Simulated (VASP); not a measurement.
Cu3I: relaxation of cell and atoms with PBE

Cu3I:

```
Cu I
1.0
     4.06433    0.00000    0.00000
     0.00000    4.06433    0.00000
     0.00000    0.00000    4.06433
Cu I
3 1
Cartesian
  0.0000 2.0322 2.0322
  2.0322 0.0000 2.0322
  2.0322 2.0322 0.0000
  0.0000 0.0000 0.0000
```

```
Program                : VASP 6.6.1
Task                   : relaxation of cell and atoms
Functional             : PBE
Potentials or basis    : VASP PAW PBE potentials, release 64 (Cu, I)
Cutoff                 : 600 eV
k mesh                 : 10 × 10 × 10
Occupations            : gaussian, width 0.01 eV
Spin                   : no spin polarisation
Dipole correction      : no
Further INCAR settings : ALGO = Normal; EDIFF = 1e-06; IBRION = 2; EDIFFG = -0.01; NSW = 100; ISIF = 3
```

```json
{
 "Relaxed volume": "16.67 Å³/atom",
 "Relaxed cell": "a = 4.055 Å, b = 4.055 Å, c = 4.055 Å, α = 90.00°, β = 90.00°, γ = 90.00°",
 "Space group after relaxing (to 0.1 Å)": "Pm-3m (No. 221)",
 "Energy gained by relaxing": "0.2 meV/atom",
 "Ionic steps": "2",
 "Pressure after relaxing": "0.0 GPa",
 "Band gap on the k mesh": "zero (bands 20 and 21 overlap by 0.47 eV)"
}
```

The path:
```csv
step,energy change (eV),largest force (eV/Å),pressure (GPa),volume (Å³)
1,0.0000,0.0000,-0.47,67.14
2,-0.0006,0.0000,0.02,66.66
```

Final structure:
```
Cu I
1.0
     4.05476    0.00000    0.00000
     0.00000    4.05476    0.00000
     0.00000    0.00000    4.05476
Cu I
3 1
Direct
  0.00000 0.50000 0.50000
  0.50000 0.00000 0.50000
  0.50000 0.50000 0.00000
  0.00000 0.00000 0.00000
```

Levels at points of the mesh, in eV from the Fermi level:
| k point | band 18 | band 19 | band 20 | band 21 | band 22 | band 23 |
| --- | --- | --- | --- | --- | --- | --- |
| (0.00, 0.00, 0.00) | -2.36 | -2.36 | -2.36 | 1.92 | 1.92 | 4.61 |
| (0.50, 0.00, 0.00) | -1.76 | -1.76 | -1.61 | 1.39 | 2.11 | 2.11 |
| (0.50, 0.50, 0.00) | -2.24 | -2.24 | -0.98 | 1.14 | 3.29 | 3.29 |
| (0.50, 0.50, 0.50) | -2.47 | -2.47 | -1.54 | -0.07 | -0.07 | -0.07 |

Run time: 2.4 min on 1 thread of Intel(R) Xeon(R) Platinum 8259CL CPU @ 2.50GHz (Skylake/Cascade Lake), on a shared host, peak memory 0.25 GiB.

Caveat: spin-orbit coupling is left out, which moves the levels of the heavy elements.
